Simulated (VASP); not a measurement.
# SrTiO3 (Pm-3m) in VASP: single point with PBEsol

Aim: the single point of SrTiO3 with PBEsol.

Program: VASP 6.6.1. These are calculated values, not measurements. Logs are shortened: lines on timing, memory, paths and dates and some standing lists are left out, and cuts for length are marked.

### 1 The cell of the first run

It takes space group Pm-3m (No. 221, cubic). Conventional cell: a = 3.891 Å, b = 3.891 Å, c = 3.891 Å, α = 90.00°, β = 90.00°, γ = 90.00°. Within 3.6 Å of Sr (site symmetry m-3m) lie 12 O at 2.75 Å and 8 Ti at 3.37 Å. Within 2.6 Å of O (site symmetry 4/mmm) lie 2 Ti at 1.95 Å. Within 2.6 Å of Ti (site symmetry m-3m) lie 6 O at 1.95 Å.

### 2 Single point, PBEsol

INCAR reads:

```
  PREC = Accurate
  ENCUT = 600
  EDIFF = 1E-6
  ISMEAR = 0
  SIGMA = 0.02
  LREAL = F
  LASPH = T
  NELM = 120
  ALGO = Normal
  ISIF = 2
  LWAVE = F
  LCHARG = F
  GGA = PS
  NBANDS = 28
  GGA_COMPAT = F
```

KPOINTS reads:

```
regular mesh
0
Gamma
  8 8 8
```

POSCAR reads:

```
SrTiO3
1.0
    3.8914158879      0.0000000000      0.0000000000
    0.0000000000      3.8914158879      0.0000000000
    0.0000000000      0.0000000000      3.8914158879
Sr O Ti
1 3 1
Direct
    0.0000000000      0.0000000000      0.0000000000
    0.5000000000      0.5000000000      0.0000000000
    0.0000000000      0.5000000000      0.5000000000
    0.5000000000      0.0000000000      0.5000000000
    0.5000000000      0.5000000000      0.5000000000
```

Potentials or basis: VASP PAW PBE potentials, release 64 (Sr_sv, O, Ti_sv).

The run is started by

```console
$ cat potpaw_PBE.64/Sr_sv/POTCAR potpaw_PBE.64/O/POTCAR potpaw_PBE.64/Ti_sv/POTCAR > POTCAR
$ mpirun -np 1 vasp_std > vasp.out
```

OUTCAR:

```text
PREC = Accurate
   ENCUT = 600
   EDIFF = 1E-6
   ISMEAR = 0
   LREAL = F
   LASPH = T
   NELM = 120
   ISIF = 2
   GGA = PS

 ion  position               nearest neighbor table
   1  0.000  0.000  0.000-   2 2.75   3 2.75   4 2.75   3 2.75   4 2.75   2 2.75   3 2.75   3 2.75
                             2 2.75   4 2.75   4 2.75   2 2.75   5 3.37   5 3.37   5 3.37   5 3.37
   2  0.500  0.500  0.000-   5 1.95   5 1.95   1 2.75   1 2.75   1 2.75   1 2.75
   3  0.000  0.500  0.500-   5 1.95   5 1.95   1 2.75   1 2.75   1 2.75   1 2.75
   4  0.500  0.000  0.500-   5 1.95   5 1.95   1 2.75   1 2.75   1 2.75   1 2.75
   5  0.500  0.500  0.500-   2 1.95   3 1.95   4 1.95   2 1.95   4 1.95   3 1.95   1 3.37   1 3.37
                             1 3.37   1 3.37   1 3.37   1 3.37   1 3.37   1 3.37

  LATTYP: Found a simple cubic cell.
 ALAT       =     3.8914158879

  Lattice vectors:

 A1 = (   3.8914158879,   0.0000000000,   0.0000000000)
 A2 = (   0.0000000000,   3.8914158879,   0.0000000000)
 A3 = (   0.0000000000,   0.0000000000,   3.8914158879)

Analysis of symmetry for initial positions (statically):
=====================================================================
 Subroutine PRICEL returns:
 Original cell was already a primitive cell.

 Routine SETGRP: Setting up the symmetry group for a
 simple cubic supercell.

 Subroutine GETGRP returns: Found 48 space group operations
 (whereof 48 operations were pure point group operations)
 out of a pool of 48 trial point group operations.

The static configuration has the point symmetry O_h .

Analysis of symmetry for dynamics (positions and initial velocities):
=====================================================================
 Subroutine PRICEL returns:
 Original cell was already a primitive cell.

 Routine SETGRP: Setting up the symmetry group for a
 simple cubic supercell.

 Subroutine GETGRP returns: Found 48 space group operations
 (whereof 48 operations were pure point group operations)
 out of a pool of 48 trial point group operations.

The dynamic configuration has the point symmetry O_h .

 Subroutine INISYM returns: Found 48 space group operations
 (whereof 48 operations are pure point group operations),
 and found     1 'primitive' translations

----------------------------------------------------------------------------------------

                                     Primitive cell

  volume of cell :      58.9282

  direct lattice vectors                    reciprocal lattice vectors
     3.891415888  0.000000000  0.000000000     0.256975874  0.000000000  0.000000000
[... 97 lines left out ...]
   NFREE  =      0    steps in history (QN), initial steepest desc. (CG)
   ISIF   =      2    stress and relaxation
   ISYM   =      2    0-nonsym 1-usesym 2-fastsym
   POTIM  = 0.5000    time-step for ionic-motion
   TEBEG  =    0.0;   TEEND  =   0.0 temperature during run
   PSTRESS=    0.0 pullay stress
   NELECT =      40.0000    total number of electrons
   NUPDOWN=      -1.0000    fix difference up-down
   EMIN   =  10.00;   EMAX   =-10.00  energy-range for DOS
   EFERMI =   0.00;   METHOD = LEGACY
   ISMEAR =     0;   SIGMA  =   0.02  broadening in eV -4-tet -1-fermi 0-gaus
   EFERMI_NEDOS =   21; number of points for ismear=-14 and -15
   IALGO  =     38    algorithm
   IMIX   =      4    mixing-type and parameters
     AMIX     =   0.40;   BMIX     =  1.00
     AMIX_MAG =   1.60;   BMIX_MAG =  1.00
  volume/ion in A,a.u.               =      11.79        79.53
  Fermi-wavevector in a.u.,A,eV,Ry     =   1.438756  2.718855 28.164320  2.070019
  Thomas-Fermi vector in A             =   2.557688
   LORBIT       =      0    0 simple, 1 ext, 2 COOP (PROOUT), +10 PAW based schemes
   GGA     = PS    functional components
   LHFCALC =     F    Hartree Fock is set to
   AEXX    =    0.0000 exact exchange contribution
   IVDW    =     0    specifies the selected vdW correction
   LEPSILON=     F    determine dielectric tensor
   LRPA    =     F    only Hartree local field effects (RPA)
 non-spin polarized calculation
 Gauss-broadening in eV      SIGMA  =   0.02
  energy-cutoff  :      600.00
  volume of cell :       58.93
 maximum number of plane-waves:      1996
 NGX is ok and might be reduce to    32
   NGX = 15   NGY = 15   NGZ = 15

 number of electron      39.9999983 magnetization

 Free energy of the ion-electron system (eV)
  ---------------------------------------------------
  ext. energy  EPLUGINS =         0.00000000
  ---------------------------------------------------
  free energy    TOTEN  =       -42.02157648 eV

  energy without entropy =      -42.02157648  energy(sigma->0) =      -42.02157648

 E-fermi :   4.2880     XC(G=0): -11.5953

 val. band max:        4.1102470769   @ k =   0.5000   0.5000   0.5000
 cond. band min:       5.9305249300   @ k =   0.0000   0.0000   0.0000
 fundamental gap:      1.8202778531
 Fermi energy:         4.2880065298

 k-point     1 :       0.0000    0.0000    0.0000
  band No.  band energies     occupation
      1     -52.0466      2.00000
      2     -28.5027      2.00000
      3     -28.4161      2.00000
      4     -28.4161      2.00000
      5     -28.4161      2.00000
      6     -13.2878      2.00000
[... 733 lines left out ...]
     27      12.3616      0.00000
     28      12.8723      0.00000

 [... further k-points ...]

------------------------ aborting loop because EDIFF is reached ----------------------------------------

  FORCE on cell =-STRESS in cart. coord.  units (eV):
  Direction    XX          YY          ZZ          XY          YZ          ZX
  --------------------------------------------------------------------------------------
  -------------------------------------------------------------------------------------
  Total        0.1694131      0.1694131      0.1694131      0.0000000     -0.0000000      0.0000000
  in kB        4.6061143      4.6061143      4.6061143      0.0000000     -0.0000000      0.0000000
  external PRESSURE =       4.6061143 kB  Pullay stress =       0.0000000 kB

 VOLUME and BASIS-vectors are now :
 -----------------------------------------------------------------------------
  energy-cutoff  :      600.00
  volume of cell :       58.93
      direct lattice vectors                 reciprocal lattice vectors
     3.891415888  0.000000000  0.000000000     0.256975874  0.000000000  0.000000000
     0.000000000  3.891415888  0.000000000     0.000000000  0.256975874  0.000000000
     0.000000000  0.000000000  3.891415888     0.000000000  0.000000000  0.256975874

 POSITION                                       TOTAL-FORCE (eV/Angst)
 -----------------------------------------------------------------------------------
      0.00000      0.00000      0.00000         0.000000      0.000000      0.000000
      1.94571      1.94571      0.00000         0.000000      0.000000      0.000000
      0.00000      1.94571      1.94571         0.000000      0.000000      0.000000
      1.94571      0.00000      1.94571         0.000000      0.000000      0.000000
      1.94571      1.94571      1.94571         0.000000      0.000000      0.000000
 -----------------------------------------------------------------------------------
    total drift:                                0.000000     -0.000000     -0.000000

  FREE ENERGIE OF THE ION-ELECTRON SYSTEM (eV)
  ---------------------------------------------------
  free  energy   TOTEN  =       -42.0215764822 eV

  energy  without entropy=      -42.0215764822  energy(sigma->0) =      -42.02157648
```

OSZICAR:

```text
N       E                     dE             d eps       ncg     rms          rms(c)
DAV:   1     0.459543485594E+03    0.45954E+03   -0.23297E+04  1960   0.177E+03
DAV:   2    -0.193105601149E+01   -0.46147E+03   -0.44214E+03  2212   0.468E+02
DAV:   3    -0.493226632100E+02   -0.47392E+02   -0.47011E+02  2740   0.142E+02
DAV:   4    -0.515538729141E+02   -0.22312E+01   -0.22264E+01  2920   0.266E+01
DAV:   5    -0.516134164362E+02   -0.59544E-01   -0.59529E-01  2636   0.377E+00    0.272E+01
DAV:   6    -0.421056428452E+02    0.95078E+01   -0.49097E+01  2800   0.637E+01    0.154E+01
DAV:   7    -0.421099559993E+02   -0.43132E-02   -0.68981E+00  2556   0.197E+01    0.114E+01
DAV:   8    -0.421381687848E+02   -0.28213E-01   -0.16403E+00  2320   0.137E+01    0.325E+00
DAV:   9    -0.420317283004E+02    0.10644E+00   -0.40899E-01  2388   0.658E+00    0.118E+00
DAV:  10    -0.420290056258E+02    0.27227E-02   -0.10508E-01  2384   0.212E+00    0.823E-01
DAV:  11    -0.420216189785E+02    0.73866E-02   -0.28842E-02  2992   0.169E+00    0.165E-01
DAV:  12    -0.420216031784E+02    0.15800E-04   -0.19323E-03  2340   0.493E-01    0.121E-01
DAV:  13    -0.420215884030E+02    0.14775E-04   -0.76520E-04  2968   0.201E-01    0.616E-02
DAV:  14    -0.420215840111E+02    0.43919E-05   -0.53997E-05  2388   0.569E-02    0.313E-02
DAV:  15    -0.420215774892E+02    0.65218E-05   -0.16036E-05  2908   0.360E-02    0.180E-02
DAV:  16    -0.420215764597E+02    0.10296E-05   -0.13799E-05  2224   0.283E-02    0.233E-03
DAV:  17    -0.420215764822E+02   -0.22495E-07   -0.97448E-07  1284   0.997E-03
   1 F= -.42021576E+02 E0= -.42021576E+02  d E =-.325653E-38
```

Wall time 66 s (1 thread of Intel Xeon 8481C, shared host); peak memory 0.22 GiB.

What came out:

```yaml
Free_energy: -42.0216 eV
Pressure: 0.5 GPa
Band_gap_on_the_k_mesh: 1.82 eV (least direct gap 2.17 eV)
```

Caveat: the PAW data sets were made with another functional, which shifts forces and pressure a little. A k mesh can miss the band edges.
